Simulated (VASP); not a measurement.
# Cu (P6_3/mmc) in VASP: relaxation of cell and atoms with PBE

Aim: the relaxation of cell and atoms of Cu with PBE.

Program: VASP 6.6.1. These are calculated values, not measurements. Logs are shortened: lines on timing, memory, paths and dates and some standing lists are left out, and cuts for length are marked.

**1. The cell of the first run**

It takes space group P6_3/mmc (No. 194, hexagonal). The conventional cell has a = 2.575 Å, b = 2.575 Å, c = 8.332 Å, α = 90.00°, β = 90.00°, γ = 120.00°. Cu (site symmetry -3m) has 12 Cu at 2.56 to 2.58 Å within 3.4 Å. Cu (site symmetry -6m2) has 12 Cu at 2.56 to 2.58 Å within 3.4 Å.

This isn't the form of Cu at room conditions, which is fcc.

**2. Relaxation of cell and atoms, PBE**

Input file INCAR:

```
SYSTEM = Cu
ALGO     = Normal         ! electronic algorithm
EDIFF    = 1E-7           ! SCF threshold, eV
EDIFFG   = -0.01          ! ionic threshold
ENCUT    = 600            ! plane-wave cutoff, eV
GGA      = PE             ! functional
GGA_COMPAT= .False.      
IBRION   = 2              ! ionic algorithm
ISIF     = 3              ! what is computed and relaxed
ISMEAR   = 0              ! smearing method
LASPH    = .True.         ! aspherical terms in the spheres
LCHARG   = .False.        ! write CHGCAR
LREAL    = .False.        ! projectors in reciprocal space
LWAVE    = .False.        ! write WAVECAR
NELM     = 120            ! most SCF steps
NELMIN   = 4            
NSW      = 80             ! ionic steps
PREC     = Accurate       ! precision mode
SIGMA    = 0.1            ! smearing width, eV
```

Input file KPOINTS:

```
k-points
0
Gamma
  18 18 6
  0 0 0
```

Input file POSCAR:

```
Cu
1.0
    2.5753416419      0.0000000000      0.0000000000
   -1.2876708209      2.2303112853      0.0000000000
    0.0000000000      0.0000000000      8.3315549160
Cu
4
Direct
    0.0000000000      0.0000000000      0.0000000000
    0.0000000000      0.0000000000      0.5000000000
    0.3333333333      0.6666666667      0.2500000000
    0.6666666667      0.3333333333      0.7500000000
```

Potentials or basis: VASP PAW PBE potentials, release 64 (Cu).

Run with:

```bash
> cat potpaw_PBE.64/Cu/POTCAR > POTCAR
> mpirun -np 1 vasp_std > vasp.out
```

OUTCAR:

```text
SYSTEM = Cu
   EDIFF = 1E-7
   EDIFFG = -0.01
   ENCUT = 600
   GGA = PE
   IBRION = 2
   ISIF = 3
   ISMEAR = 0
   LASPH = .True.
   LREAL = .False.
   NELM = 120
   NELMIN = 4
   NSW = 80
   PREC = Accurate

 ion  position               nearest neighbor table
   1  0.000  0.000  0.000-   3 2.56   4 2.56   3 2.56   4 2.56   4 2.56   3 2.56
   2  0.000  0.000  0.500-   3 2.56   4 2.56   3 2.56   4 2.56   4 2.56   3 2.56
   3  0.333  0.667  0.250-   1 2.56   2 2.56   1 2.56   2 2.56   1 2.56   2 2.56
   4  0.667  0.333  0.750-   1 2.56   2 2.56   1 2.56   2 2.56   1 2.56   2 2.56

  LATTYP: Found a hexagonal cell.
 ALAT       =     2.5753416419
 C/A-ratio  =     3.2351260821

  Lattice vectors:

 A1 = (   2.5753416419,   0.0000000000,   0.0000000000)
 A2 = (  -1.2876708209,   2.2303112853,   0.0000000000)
 A3 = (   0.0000000000,   0.0000000000,   8.3315549160)

Analysis of symmetry for initial positions (statically):
=====================================================================
 Subroutine PRICEL returns:
 Original cell was already a primitive cell.

 Routine SETGRP: Setting up the symmetry group for a
 hexagonal supercell.

 Subroutine GETGRP returns: Found 24 space group operations
 (whereof 12 operations were pure point group operations)
 out of a pool of 24 trial point group operations.

The static configuration has the point symmetry D_3d.
 The point group associated with its full space group is D_6h.

Analysis of symmetry for dynamics (positions and initial velocities):
=====================================================================
 Subroutine PRICEL returns:
 Original cell was already a primitive cell.

 Routine SETGRP: Setting up the symmetry group for a
 hexagonal supercell.

 Subroutine GETGRP returns: Found 24 space group operations
 (whereof 12 operations were pure point group operations)
 out of a pool of 24 trial point group operations.

The dynamic configuration has the point symmetry D_3d.
 The point group associated with its full space group is D_6h.

 Subroutine INISYM returns: Found 24 space group operations
 (whereof 12 operations are pure point group operations),
 and found     1 'primitive' translations

----------------------------------------------------------------------------------------

                                     Primitive cell

  volume of cell :      47.8549

  direct lattice vectors                    reciprocal lattice vectors
[... 101 lines left out ...]
   PSTRESS=    0.0 pullay stress
   NELECT =      44.0000    total number of electrons
   NUPDOWN=      -1.0000    fix difference up-down
   EMIN   =  10.00;   EMAX   =-10.00  energy-range for DOS
   EFERMI =   0.00;   METHOD = LEGACY
   ISMEAR =     0;   SIGMA  =   0.10  broadening in eV -4-tet -1-fermi 0-gaus
   EFERMI_NEDOS =   21; number of points for ismear=-14 and -15
   IALGO  =     38    algorithm
   IMIX   =      4    mixing-type and parameters
     AMIX     =   0.40;   BMIX     =  1.00
     AMIX_MAG =   1.60;   BMIX_MAG =  1.00
  volume/ion in A,a.u.               =      11.96        80.74
  Fermi-wavevector in a.u.,A,eV,Ry     =   1.591904  3.008263 34.479326  2.534159
  Thomas-Fermi vector in A             =   2.690372
   LORBIT       =      0    0 simple, 1 ext, 2 COOP (PROOUT), +10 PAW based schemes
   GGA     = PE    functional components
   LHFCALC =     F    Hartree Fock is set to
   AEXX    =    0.0000 exact exchange contribution
   IVDW    =     0    specifies the selected vdW correction
   LEPSILON=     F    determine dielectric tensor
   LRPA    =     F    only Hartree local field effects (RPA)
 conjugate gradient relaxation of ions
 non-spin polarized calculation
 Gauss-broadening in eV      SIGMA  =   0.10
  energy-cutoff  :      600.00
  volume of cell :       47.85
 maximum number of plane-waves:      1613
 NGX is ok and might be reduce to    24
   NGX = 11   NGY = 11   NGZ = 33

--------------------------------------- Ionic step        1  -------------------------------------------

 number of electron      43.9999988 magnetization

 Free energy of the ion-electron system (eV)
  ---------------------------------------------------
  ext. energy  EPLUGINS =         0.00000000
  ---------------------------------------------------
  free energy    TOTEN  =       -14.89472652 eV

  energy without entropy =      -14.88767033  energy(sigma->0) =      -14.89119842

------------------------ aborting loop because EDIFF is reached ----------------------------------------

  FORCE on cell =-STRESS in cart. coord.  units (eV):
  Direction    XX          YY          ZZ          XY          YZ          ZX
  --------------------------------------------------------------------------------------
  -------------------------------------------------------------------------------------
  Total        0.0356940      0.0356940      0.5080971      0.0000000      0.0000000     -0.0000000
  in kB        1.1950332      1.1950332     17.0110400      0.0000000      0.0000000     -0.0000000
  external PRESSURE =       6.4670354 kB  Pullay stress =       0.0000000 kB
[... 101 lines left out ...]
--------------------------------------- Ionic step        4  -------------------------------------------

 number of electron      43.9999986 magnetization

 Free energy of the ion-electron system (eV)
  ---------------------------------------------------
  ext. energy  EPLUGINS =         0.00000000
  ---------------------------------------------------
  free energy    TOTEN  =       -14.89665370 eV

  energy without entropy =      -14.88956730  energy(sigma->0) =      -14.89311050

 E-fermi :   7.3253     XC(G=0): -12.6237

 val. band max:        7.3252176024   @ k =   0.1111  -0.0000   0.1667
 cond. band min:       7.3473252917   @ k =   0.2222   0.2222   0.0000
 fundamental gap:      0.0221076893
 Fermi energy:         7.3253188821

 k-point     1 :       0.0000    0.0000    0.0000
  band No.  band energies     occupation
      1      -1.8487      2.00000
      2       0.2461      2.00000
      3       0.2543      2.00000
      4       2.3912      2.00000
      5       4.1586      2.00000
      6       4.1615      2.00000
[... 685 lines left out ...]
     25      12.6296      0.00000
     26      12.6919      0.00000

 [... further k-points ...]

------------------------ aborting loop because EDIFF is reached ----------------------------------------

  FORCE on cell =-STRESS in cart. coord.  units (eV):
  Direction    XX          YY          ZZ          XY          YZ          ZX
  --------------------------------------------------------------------------------------
  -------------------------------------------------------------------------------------
  Total       -0.0258043     -0.0258043     -0.0034046     -0.0000000      0.0000000      0.0000000
  in kB       -0.8598763     -0.8598763     -0.1134505     -0.0000000      0.0000000      0.0000000
  external PRESSURE =      -0.6110677 kB  Pullay stress =       0.0000000 kB
[... 19 lines left out ...]
  FREE ENERGIE OF THE ION-ELECTRON SYSTEM (eV)
  ---------------------------------------------------
  free  energy   TOTEN  =       -14.8966537031 eV

  energy  without entropy=      -14.8895672988  energy(sigma->0) =      -14.89311050

 reached required accuracy - stopping structural energy minimisation
```

OSZICAR:

```text
N       E                     dE             d eps       ncg     rms          rms(c)
DAV:   1     0.347881473294E+03    0.34788E+03   -0.22498E+04  7960   0.338E+03
DAV:   2     0.107659503039E+02   -0.33712E+03   -0.33099E+03  7696   0.457E+02
DAV:   3    -0.178114431169E+02   -0.28577E+02   -0.27229E+02  8122   0.194E+02
DAV:   4    -0.184834698957E+02   -0.67203E+00   -0.66984E+00  8884   0.390E+01
[... 34 lines left out ...]
DAV:   4    -0.148966641641E+02    0.52755E-03   -0.75022E-04 13256   0.682E-01    0.323E-02
DAV:   5    -0.148966563099E+02    0.78542E-05   -0.10483E-04 11936   0.400E-01    0.159E-02
DAV:   6    -0.148966544618E+02    0.18481E-05   -0.26676E-05  8930   0.910E-02    0.591E-03
DAV:   7    -0.148966537857E+02    0.67615E-06   -0.15713E-06  9742   0.394E-02    0.217E-03
DAV:   8    -0.148966537031E+02    0.82558E-07   -0.51513E-07  6874   0.334E-02
   4 F= -.14896654E+02 E0= -.14893111E+02  d E =-.389393E-03
```

CONTCAR:

```text
Cu
   1.00000000000000
     2.5714251830421859   -0.0000000000000879   -0.0000000000000000
    -1.2857125914712448    2.2269195324363427    0.0000000000000000
     0.0000000000000000    0.0000000000000000    8.3962903670558013
  Cu
     4
Direct
     1.0000000000000000    0.0000000000000000    0.0000000000000000
     1.0000000000000000    0.0000000000000000    0.5000000000000000
     0.3333333332999970    0.6666666667000030    0.2500000000000000
     0.6666666667000030    0.3333333332999970    0.7500000000000000

  0.00000000E+00  0.00000000E+00  0.00000000E+00
  0.00000000E+00  0.00000000E+00  0.00000000E+00
  0.00000000E+00  0.00000000E+00  0.00000000E+00
  0.00000000E+00  0.00000000E+00  0.00000000E+00
```

Run time: 22 min. Hardware: 1 thread of Oxide Virtual Turin-like, shared host; peak memory 0.29 GiB.

What came out:

```
Free energy                           : -14.8967 eV
Relaxed volume                        : 12.02 Å³/atom
Relaxed cell                          : a = 2.571 Å, b = 2.571 Å, c = 8.396 Å, α = 90.00°, β = 90.00°, γ = 120.00°
Space group after relaxing (to 0.1 Å) : P6_3/mmc (No. 194)
Energy gained by relaxing             : 0.5 meV/atom
Ionic steps                           : 4
Pressure after relaxing               : -0.1 GPa
Band gap on the k mesh                : zero (bands 22 and 23 overlap by 5.10 eV)
```

Step by step:
```csv
step,energy change (eV),largest force (eV/Å),pressure (GPa),volume (Å³)
1,0.0000,0.0000,0.65,47.85
2,-0.0015,0.0000,-0.36,48.19
3,-0.0015,0.0000,-0.35,48.19
4,-0.0019,0.0000,-0.06,48.08
```

Final structure:
```
CELL_PARAMETERS angstrom
2.57143 0.00000 0.00000
-1.28571 2.22692 0.00000
0.00000 0.00000 8.39629
ATOMIC_POSITIONS crystal
Cu 0.00000 0.00000 0.00000
Cu 0.00000 0.00000 0.50000
Cu 0.33333 0.66667 0.25000
Cu 0.66667 0.33333 0.75000
```

Levels at points of the mesh, in eV from the Fermi level:
| k point | band 19 | band 20 | band 21 | band 22 | band 23 | band 24 | band 25 | band 26 |
| --- | --- | --- | --- | --- | --- | --- | --- | --- |
| (0.00, 0.00, 0.00) | -2.04 | -1.89 | -1.89 | -1.61 | -1.61 | -0.90 | 3.72 | 12.35 |
| (0.50, 0.00, 0.00) | -1.48 | -1.46 | -0.52 | 0.49 | 0.98 | 1.55 | 4.53 | 4.55 |
| (0.00, 0.00, 0.50) | -2.16 | -2.16 | -1.73 | -1.73 | -1.73 | -1.73 | 6.84 | 6.84 |
| (0.50, 0.00, 0.50) | -1.49 | -1.49 | 0.10 | 0.10 | 1.37 | 1.37 | 5.06 | 5.06 |

The gap in the log of VASP goes by the Fermi energy; the results here count the filled bands.